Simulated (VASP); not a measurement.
# Hg (P6/mmm) in VASP: notebook

Runs on Hg. Level: LDA. Tasks: single point.

All numbers are computed with VASP 6.6.1; they aren't measurements. Logs are shortened: lines on timing, memory, paths and dates and some standing lists are left out, and cuts for length are marked.

## 1. The cell of the first run

Symmetry: P6/mmm, No. 191, hexagonal system. Conventional cell: a = 5.167 Å, b = 5.167 Å, c = 2.945 Å, α = 90.00°, β = 90.00°, γ = 120.00°. Within 3.9 Å of Hg (site symmetry 6/mmm) lie 14 Hg at 2.94 to 3.33 Å. Within 3.9 Å of Hg (site symmetry -6m2) lie 11 Hg at 2.94 to 3.33 Å.

## 2. Single point, LDA

Contents of INCAR:

```
SYSTEM = Hg
PREC = Accurate
ENCUT = 520
EDIFF = 1E-6
ISMEAR = -1
SIGMA = 0.1
LREAL = .False.
LASPH = .True.
NELM = 60
ALGO = Normal
ISIF = 2
LWAVE = .False.
LCHARG = .True.
GGA = CA
LELF = .True.
LVHAR = .True.
NBANDS = 25
```

Contents of KPOINTS:

```
regular mesh
0
Gamma
  7 7 10
  0 0 0
```

Contents of POSCAR:

```
Hg
1.0
    5.1673884352      0.0000000000      0.0000000000
   -2.5836942176      4.4750896561      0.0000000000
    0.0000000000      0.0000000000      2.9445687242
Hg
3
Direct
    0.0000000000      0.0000000000      0.0000000000
    0.3333333333      0.6666666667      0.5000000000
    0.6666666667      0.3333333333      0.5000000000
```

Potentials or basis: VASP PAW LDA potentials, release 64 (Hg).

The run is started by

```
$ cat potpaw_LDA.64/Hg/POTCAR > POTCAR
$ mpirun -np 1 vasp_std > vasp.out
```

OUTCAR:

```text
SYSTEM = Hg
   PREC = Accurate
   ENCUT = 520
   EDIFF = 1E-6
   ISMEAR = -1
   LREAL = .False.
   LASPH = .True.
   NELM = 60
   ISIF = 2
   GGA = CA

 ion  position               nearest neighbor table
   1  0.000  0.000  0.000-   2 3.33   3 3.33   2 3.33   3 3.33   2 3.33   2 3.33   3 3.33   3 3.33
                             3 3.33   3 3.33   2 3.33   2 3.33
   2  0.333  0.667  0.500-   3 2.98   3 2.98   3 2.98   1 3.33   1 3.33   1 3.33   1 3.33   1 3.33
                             1 3.33
   3  0.667  0.333  0.500-   2 2.98   2 2.98   2 2.98   1 3.33   1 3.33   1 3.33   1 3.33   1 3.33
                             1 3.33

  LATTYP: Found a hexagonal cell.
 ALAT       =     5.1673884352
 C/A-ratio  =     0.5698369227

  Lattice vectors:

 A1 = (   5.1673884352,   0.0000000000,   0.0000000000)
 A2 = (  -2.5836942176,   4.4750896561,   0.0000000000)
 A3 = (   0.0000000000,   0.0000000000,   2.9445687242)

Analysis of symmetry for initial positions (statically):
=====================================================================
 Subroutine PRICEL returns:
 Original cell was already a primitive cell.

 Routine SETGRP: Setting up the symmetry group for a
 hexagonal supercell.

 Subroutine GETGRP returns: Found 24 space group operations
 (whereof 24 operations were pure point group operations)
 out of a pool of 24 trial point group operations.

The static configuration has the point symmetry D_6h.

Analysis of symmetry for dynamics (positions and initial velocities):
=====================================================================
 Subroutine PRICEL returns:
 Original cell was already a primitive cell.

 Routine SETGRP: Setting up the symmetry group for a
 hexagonal supercell.

 Subroutine GETGRP returns: Found 24 space group operations
 (whereof 24 operations were pure point group operations)
 out of a pool of 24 trial point group operations.

The dynamic configuration has the point symmetry D_6h.

 Subroutine INISYM returns: Found 24 space group operations
 (whereof 24 operations are pure point group operations),
 and found     1 'primitive' translations

----------------------------------------------------------------------------------------

                                     Primitive cell

  volume of cell :      68.0918

  direct lattice vectors                    reciprocal lattice vectors
     5.167388435  0.000000000  0.000000000     0.193521353  0.111729605  0.000000000
    -2.583694218  4.475089656  0.000000000     0.000000000  0.223459210  0.000000000
[... 80 lines left out ...]
   ICHARG =      2    charge: 1-file 2-atom 10-const
   ISPIN  =      1    spin polarized calculation?
   LNONCOLLINEAR =      F non collinear calculations
   LSORBIT =      F    spin-orbit coupling
   LASPH  =      T    aspherical Exc in radial PAW
   ENCUT  =  520.0 eV  38.22 Ry    6.18 a.u.   9.61  9.61  5.47*2*pi/ulx,y,z
   NELM   =     60;   NELMIN=  2; NELMDL= -5     # of ELM steps
   EDIFF  = 0.1E-05   stopping-criterion for ELM
   LREAL  =      F    real-space projection
   EDIFFG = 0.1E-04   stopping-criterion for IOM
   NSW    =      0    number of steps for IOM
   IBRION =     -1    ionic relax: 0-MD 1-quasi-New 2-CG
   NFREE  =      0    steps in history (QN), initial steepest desc. (CG)
   ISIF   =      2    stress and relaxation
   ISYM   =      2    0-nonsym 1-usesym 2-fastsym
   POTIM  = 0.5000    time-step for ionic-motion
   TEBEG  =    0.0;   TEEND  =   0.0 temperature during run
   PSTRESS=    0.0 pullay stress
   NELECT =      36.0000    total number of electrons
   NUPDOWN=      -1.0000    fix difference up-down
   EMIN   =  10.00;   EMAX   =-10.00  energy-range for DOS
   EFERMI =   0.00;   METHOD = LEGACY
   ISMEAR =    -1;   SIGMA  =   0.10  broadening in eV -4-tet -1-fermi 0-gaus
   EFERMI_NEDOS =   21; number of points for ismear=-14 and -15
   IALGO  =     38    algorithm
   IMIX   =      4    mixing-type and parameters
     AMIX     =   0.40;   BMIX     =  1.00
     AMIX_MAG =   1.60;   BMIX_MAG =  1.00
  volume/ion in A,a.u.               =      22.70       153.17
  Fermi-wavevector in a.u.,A,eV,Ry     =   1.323765  2.501553 23.842212  1.752353
  Thomas-Fermi vector in A             =   2.453349
   LORBIT       =      0    0 simple, 1 ext, 2 COOP (PROOUT), +10 PAW based schemes
   GGA     = CA    functional components
   LHFCALC =     F    Hartree Fock is set to
   AEXX    =    0.0000 exact exchange contribution
   IVDW    =     0    specifies the selected vdW correction
   LEPSILON=     F    determine dielectric tensor
   LRPA    =     F    only Hartree local field effects (RPA)
 non-spin polarized calculation
  energy-cutoff  :      520.00
  volume of cell :       68.09
 maximum number of plane-waves:      1858
 NGX is ok and might be reduce to    40

 number of electron      35.9999997 magnetization

 Free energy of the ion-electron system (eV)
  ---------------------------------------------------
  ext. energy  EPLUGINS =         0.00000000
  ---------------------------------------------------
  free energy    TOTEN  =        -2.83686010 eV

  energy without entropy =       -2.81436896  energy(sigma->0) =       -2.82561453

 E-fermi :   2.8045     XC(G=0): -11.3914

 val. band max:        2.7067541606   @ k =   0.2857   0.2857   0.5000
 cond. band min:       2.8054597933   @ k =   0.1429   0.1429   0.4000
 fundamental gap:      0.0987056327
 Fermi energy:         2.8045222621

 k-point     1 :       0.0000    0.0000    0.0000
  band No.  band energies     occupation
      1      -6.6087      2.00000
      2      -5.5337      2.00000
      3      -5.0116      2.00000
      4      -4.7605      2.00000
      5      -4.3286      2.00000
      6      -4.3286      2.00000
[... 661 lines left out ...]
     24      11.6535      0.00000
     25      13.3584      0.00000

 [... further k-points ...]
[... 5 lines left out ...]
  --------------------------------------------------------------------------------------
  -------------------------------------------------------------------------------------
  Total        0.2192426      0.2192426      0.3325032      0.0000000      0.0000000      0.0000000
  in kB        5.1587074      5.1587074      7.8236941      0.0000000      0.0000000      0.0000000
  external PRESSURE =       6.0470363 kB  Pullay stress =       0.0000000 kB

 VOLUME and BASIS-vectors are now :
 -----------------------------------------------------------------------------
  energy-cutoff  :      520.00
  volume of cell :       68.09
      direct lattice vectors                 reciprocal lattice vectors
     5.167388435  0.000000000  0.000000000     0.193521353  0.111729605  0.000000000
    -2.583694218  4.475089656  0.000000000     0.000000000  0.223459210  0.000000000
     0.000000000  0.000000000  2.944568724     0.000000000  0.000000000  0.339608307

 POSITION                                       TOTAL-FORCE (eV/Angst)
 -----------------------------------------------------------------------------------
      0.00000      0.00000      0.00000         0.000000      0.000000      0.000000
     -0.00000      2.98339      1.47228         0.000000      0.000000      0.000000
      2.58369      1.49170      1.47228        -0.000000      0.000000     -0.000000
 -----------------------------------------------------------------------------------
    total drift:                                0.000000     -0.000000      0.000000

  FREE ENERGIE OF THE ION-ELECTRON SYSTEM (eV)
  ---------------------------------------------------
  free  energy   TOTEN  =        -2.8368600960 eV

  energy  without entropy=       -2.8143689605  energy(sigma->0) =       -2.82561453
```

OSZICAR:

```text
N       E                     dE             d eps       ncg     rms          rms(c)
DAV:   1     0.300677212360E+03    0.30068E+03   -0.18719E+04  2400   0.142E+03
DAV:   2     0.498963574036E+01   -0.29569E+03   -0.28022E+03  2430   0.374E+02
DAV:   3    -0.299503032410E+01   -0.79847E+01   -0.79414E+01  2873   0.687E+01
DAV:   4    -0.301435873242E+01   -0.19328E-01   -0.19319E-01  2616   0.303E+00
DAV:   5    -0.301438615758E+01   -0.27425E-04   -0.27424E-04  2859   0.119E-01    0.761E+00
DAV:   6    -0.285720282755E+01    0.15718E+00   -0.35590E-01  2592   0.569E+00    0.552E+00
DAV:   7    -0.283887454943E+01    0.18328E-01   -0.60827E-02  2688   0.188E+00    0.194E+00
DAV:   8    -0.283685078703E+01    0.20238E-02   -0.84102E-03  2522   0.981E-01    0.123E-01
DAV:   9    -0.283685507699E+01   -0.42900E-05   -0.46248E-05  2823   0.707E-02    0.321E-02
DAV:  10    -0.283686007083E+01   -0.49938E-05   -0.37678E-06  2463   0.166E-02    0.263E-03
DAV:  11    -0.283686009598E+01   -0.25142E-07   -0.73422E-07  1418   0.822E-03
   1 F= -.28368601E+01 E0= -.28256145E+01  d E =-.224911E-01
```

stdout:

```text
POSCAR found type information on POSCAR Hg
 POSCAR found :  1 types and       3 ions
 scaLAPACK will be used
 LDA part: xc-table for (Slater(with rela. corr.)+CA(PZ))
 , standard interpolation
 POSCAR, INCAR and KPOINTS ok, starting setup
 FFT: planning ... GRIDC
 FFT: planning ... GRID_SOFT
 FFT: planning ... GRID
 WAVECAR not read
 entering main loop
```

Wall time 22 s (1 thread of Intel Xeon 6975P-C (Granite Rapids), shared host); peak memory 0.19 GiB.

What came out:

| Quantity | Value |
| --- | --- |
| Free energy | -2.8369 eV |
| Pressure | 0.6 GPa |
| Band gap on the k mesh | zero (bands 18 and 19 overlap by 5.04 eV) |

Stress tensor (GPa, compression positive):
```
0.52 0.00 0.00
0.00 0.52 0.00
0.00 0.00 0.78
```

Levels at points of the mesh, in eV from the Fermi level:
```
           k point  band 16  band 17  band 18  band 19  band 20  band 21
(0.00, 0.00, 0.00)    -5.73    -1.19    -0.77     1.72     1.72     1.75
(0.00, 0.00, 0.50)    -2.83    -2.72     3.51     3.54     3.67     3.76
```

Caveat: spin-orbit coupling is left out, which moves the levels of the heavy elements.

## 3. Single point, LDA (19.97 Å³/atom)

This run uses another cell than the first one, of 19.97 Å³/atom.

Contents of INCAR:

```
PREC = Accurate
ENCUT = 520
EDIFF = 1E-6
ISMEAR = -1
SIGMA = 0.1
LREAL = F
LASPH = T
NELM = 60
ALGO = Normal
ISIF = 2
LWAVE = F
LCHARG = F
NBANDS = 25
```

Contents of KPOINTS:

```
Automatic mesh
0
Gamma
  9 9 14
```

Contents of POSCAR:

```
Hg
1.0
    4.9518255115      0.0000000000      0.0000000000
   -2.4759127557      4.2884066881      0.0000000000
    0.0000000000      0.0000000000      2.8217330111
Hg
3
Direct
    0.0000000000      0.0000000000      0.0000000000
    0.3333333333      0.6666666667      0.5000000000
    0.6666666667      0.3333333333      0.5000000000
```

Potentials or basis: VASP PAW LDA potentials, release 64 (Hg).

The run is started by

```
$ cat potpaw_LDA.64/Hg/POTCAR > POTCAR
$ mpirun -np 1 vasp_std > vasp.out
```

OUTCAR:

```text
PREC = Accurate
   ENCUT = 520
   EDIFF = 1E-6
   ISMEAR = -1
   LREAL = F
   LASPH = T
   NELM = 60
   ISIF = 2

 ion  position               nearest neighbor table
   1  0.000  0.000  0.000-   2 3.19   3 3.19   2 3.19   3 3.19   3 3.19   3 3.19   2 3.19   2 3.19
                             3 3.19   3 3.19   2 3.19   2 3.19
   2  0.333  0.667  0.500-   3 2.86   3 2.86   3 2.86   1 3.19   1 3.19   1 3.19   1 3.19   1 3.19
                             1 3.19
   3  0.667  0.333  0.500-   2 2.86   2 2.86   2 2.86   1 3.19   1 3.19   1 3.19   1 3.19   1 3.19
                             1 3.19

  LATTYP: Found a hexagonal cell.
 ALAT       =     4.9518255115
 C/A-ratio  =     0.5698369227

  Lattice vectors:

 A1 = (   4.9518255115,   0.0000000000,   0.0000000000)
 A2 = (  -2.4759127557,   4.2884066881,   0.0000000000)
 A3 = (   0.0000000000,   0.0000000000,   2.8217330111)

Analysis of symmetry for initial positions (statically):
=====================================================================
 Subroutine PRICEL returns:
 Original cell was already a primitive cell.

 Routine SETGRP: Setting up the symmetry group for a
 hexagonal supercell.

 Subroutine GETGRP returns: Found 24 space group operations
 (whereof 24 operations were pure point group operations)
 out of a pool of 24 trial point group operations.

The static configuration has the point symmetry D_6h.

Analysis of symmetry for dynamics (positions and initial velocities):
=====================================================================
 Subroutine PRICEL returns:
 Original cell was already a primitive cell.

 Routine SETGRP: Setting up the symmetry group for a
 hexagonal supercell.

 Subroutine GETGRP returns: Found 24 space group operations
 (whereof 24 operations were pure point group operations)
 out of a pool of 24 trial point group operations.
[... 111 lines left out ...]
   POTIM  = 0.5000    time-step for ionic-motion
   TEBEG  =    0.0;   TEEND  =   0.0 temperature during run
   PSTRESS=    0.0 pullay stress
   NELECT =      36.0000    total number of electrons
   NUPDOWN=      -1.0000    fix difference up-down
   EMIN   =  10.00;   EMAX   =-10.00  energy-range for DOS
   EFERMI =   0.00;   METHOD = LEGACY
   ISMEAR =    -1;   SIGMA  =   0.10  broadening in eV -4-tet -1-fermi 0-gaus
   EFERMI_NEDOS =   21; number of points for ismear=-14 and -15
   IALGO  =     38    algorithm
   IMIX   =      4    mixing-type and parameters
     AMIX     =   0.40;   BMIX     =  1.00
     AMIX_MAG =   1.60;   BMIX_MAG =  1.00
  volume/ion in A,a.u.               =      19.97       134.79
  Fermi-wavevector in a.u.,A,eV,Ry     =   1.381391  2.610450 25.963193  1.908241
  Thomas-Fermi vector in A             =   2.506180
   LORBIT       =      0    0 simple, 1 ext, 2 COOP (PROOUT), +10 PAW based schemes
   GGA     = CA    functional components
   LHFCALC =     F    Hartree Fock is set to
   AEXX    =    0.0000 exact exchange contribution
   IVDW    =     0    specifies the selected vdW correction
   LEPSILON=     F    determine dielectric tensor
   LRPA    =     F    only Hartree local field effects (RPA)
 non-spin polarized calculation
  energy-cutoff  :      520.00
  volume of cell :       59.92
 maximum number of plane-waves:      1630
 NGX is ok and might be reduce to    40

 number of electron      35.9999999 magnetization

 Free energy of the ion-electron system (eV)
  ---------------------------------------------------
  ext. energy  EPLUGINS =         0.00000000
  ---------------------------------------------------
  free energy    TOTEN  =        -2.56583004 eV

  energy without entropy =       -2.53656984  energy(sigma->0) =       -2.55119994

 E-fermi :   4.1873     XC(G=0): -12.0926

 val. band max:        4.1741665040   @ k =   0.3333  -0.0000   0.3571
 cond. band min:       4.2246689295   @ k =   0.3333   0.1111   0.0000
 fundamental gap:      0.0505024255
 Fermi energy:         4.1873464900

 k-point     1 :       0.0000    0.0000    0.0000
  band No.  band energies     occupation
      1      -6.5806      2.00000
      2      -5.1789      2.00000
      3      -4.4976      2.00000
      4      -4.2084      2.00000
      5      -3.6731      2.00000
      6      -3.6731      2.00000
[... 661 lines left out ...]
     24      15.0967      0.00000
     25      16.8308      0.00000

 [... further k-points ...]
[... 5 lines left out ...]
  --------------------------------------------------------------------------------------
  -------------------------------------------------------------------------------------
  Total        3.9820867      3.9820867      4.3755541      0.0000000      0.0000000     -0.0000000
  in kB      106.4741234    106.4741234    116.9947624      0.0000000      0.0000000     -0.0000000
  external PRESSURE =     109.9810031 kB  Pullay stress =       0.0000000 kB

 VOLUME and BASIS-vectors are now :
 -----------------------------------------------------------------------------
  energy-cutoff  :      520.00
  volume of cell :       59.92
      direct lattice vectors                 reciprocal lattice vectors
     4.951825512  0.000000000  0.000000000     0.201945726  0.116593420  0.000000000
    -2.475912756  4.288406688  0.000000000     0.000000000  0.233186839  0.000000000
     0.000000000  0.000000000  2.821733011     0.000000000  0.000000000  0.354392140

 POSITION                                       TOTAL-FORCE (eV/Angst)
 -----------------------------------------------------------------------------------
      0.00000      0.00000      0.00000         0.000000      0.000000     -0.000000
     -0.00000      2.85894      1.41087         0.000000     -0.000000      0.000000
      2.47591      1.42947      1.41087        -0.000000      0.000000     -0.000000
 -----------------------------------------------------------------------------------
    total drift:                                0.000000     -0.000000      0.000000

  FREE ENERGIE OF THE ION-ELECTRON SYSTEM (eV)
  ---------------------------------------------------
  free  energy   TOTEN  =        -2.5658300430 eV

  energy  without entropy=       -2.5365698412  energy(sigma->0) =       -2.55119994
```

OSZICAR:

```text
N       E                     dE             d eps       ncg     rms          rms(c)
DAV:   1     0.312361225225E+03    0.31236E+03   -0.19183E+04  4808   0.145E+03
DAV:   2     0.496789709176E+01   -0.30739E+03   -0.29309E+03  4850   0.389E+02
DAV:   3    -0.277001260683E+01   -0.77379E+01   -0.76970E+01  5692   0.694E+01
DAV:   4    -0.278855436597E+01   -0.18542E-01   -0.18529E-01  5259   0.300E+00
DAV:   5    -0.278857787805E+01   -0.23512E-04   -0.23511E-04  5763   0.112E-01    0.116E+01
DAV:   6    -0.259642263497E+01    0.19216E+00   -0.38557E-01  5285   0.613E+00    0.785E+00
DAV:   7    -0.256912955039E+01    0.27293E-01   -0.93489E-02  5518   0.251E+00    0.179E+00
DAV:   8    -0.256581092630E+01    0.33186E-02   -0.16701E-02  5057   0.137E+00    0.140E-01
DAV:   9    -0.256582438006E+01   -0.13454E-04   -0.67803E-05  5584   0.730E-02    0.396E-02
DAV:  10    -0.256583017745E+01   -0.57974E-05   -0.33040E-06  4722   0.152E-02    0.424E-03
DAV:  11    -0.256583004301E+01    0.13443E-06   -0.18058E-06  2834   0.139E-02
   1 F= -.25658300E+01 E0= -.25511999E+01  d E =-.292602E-01
```

stdout:

```text
POSCAR found type information on POSCAR Hg
 POSCAR found :  1 types and       3 ions
 scaLAPACK will be used
 LDA part: xc-table for (Slater(with rela. corr.)+CA(PZ))
 , standard interpolation
 POSCAR, INCAR and KPOINTS ok, starting setup
 FFT: planning ... GRIDC
 FFT: planning ... GRID_SOFT
 FFT: planning ... GRID
 WAVECAR not read
 entering main loop
```

It took 36 s on 1 thread of Intel Xeon 6975P-C (Granite Rapids), shared host; peak memory 0.23 GiB.

Results:

```
Free energy            : -2.5658 eV
Pressure               : 11.0 GPa
Band gap on the k mesh : zero (bands 18 and 19 overlap by 4.97 eV)
```

Caveat: the cell stands under pressure; spin-orbit coupling is left out, which moves the levels of the heavy elements.

(Continued in part 2 of 2.)

The gap in the log of VASP goes by the Fermi energy; the results here count the filled bands.